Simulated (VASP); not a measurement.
Set up this calculation in VASP 6.6.1, as the native input.

* Task: single point
* Functional: r2SCAN
* Potentials or basis: VASP PAW PBE potentials, release 64 (Cs_sv, H)
* Cutoff: 550 eV
* k mesh: 6 × 6 × 6
* Occupations: gaussian, width 0.05 eV
* Spin: no spin polarisation
* Dipole correction: no
* Further INCAR settings: ALGO = Normal; EDIFF = 1e-06; NBANDS = 12

The system is CsH.

```
CELL_PARAMETERS angstrom
0.00000 3.18800 3.18800
3.18800 0.00000 3.18800
3.18800 3.18800 0.00000
ATOMIC_POSITIONS crystal
Cs 0.00000 0.00000 0.00000
H 0.59410 0.40590 0.40590
```

This cell differs from its parent crystal: atom 2 (H) moved by (-0.600, +0.000) A along x and z.

The input as run:

POSCAR

```
CsH
1.0
    0.0000000000      3.1880000000      3.1880000000
    3.1880000000      0.0000000000      3.1880000000
    3.1880000000      3.1880000000      0.0000000000
Cs H
1 1
Direct
    0.0000000000      0.0000000000      0.0000000000
    0.5941028858      0.4058971142      0.4058971142
```

INCAR.step1

```
  PREC = Accurate
  ENCUT = 550
  ISMEAR = 0
  SIGMA = 0.05
  LREAL = F
  LASPH = T
  NELM = 120
  NBANDS = 12
  GGA = PE
  ALGO = Normal
  EDIFF = 1E-5
  LWAVE = T
  LCHARG = F
  GGA_COMPAT = F
```

INCAR.step2

```
  PREC = Accurate
  ENCUT = 550
  EDIFF = 1E-6
  ISMEAR = 0
  SIGMA = 0.05
  LREAL = F
  LASPH = T
  NELM = 120
  ALGO = Normal
  ISIF = 2
  LWAVE = F
  LCHARG = T
  METAGGA = R2SCAN
  LMIXTAU = T
  LELF = T
  LVHAR = T
  NBANDS = 12
  ISTART = 1
  GGA_COMPAT = F
```

KPOINTS

```
Automatic mesh
0
Gamma
  6 6 6
```

Potentials or basis: VASP PAW PBE potentials, release 64 (Cs_sv, H).

The run is started by

```console
$ cat potpaw_PBE.64/Cs_sv/POTCAR potpaw_PBE.64/H/POTCAR > POTCAR
$ cp INCAR.step1 INCAR
$ mpirun -np 1 vasp_std > vasp.out
$ cp INCAR.step2 INCAR
$ mpirun -np 1 vasp_std > vasp.out
```

Results of the run:

| Item | Value |
| --- | --- |
| Pressure | 1.0 GPa |
| Largest force | 0.685 eV/Å |
| Band gap on the k mesh | 2.89 eV |

Caveat: the cell differs from its parent crystal (atom 2 (H) moved by (-0.600, +0.000) A along x and z); the PAW data sets were made with another functional, which shifts forces and pressure a little; spin-orbit coupling is left out, which moves the levels of the heavy elements.

It took 110 s on 1 thread of Intel(R) Xeon(R) Processor (Emerald Rapids) (shared host), peak memory 0.22 GiB.
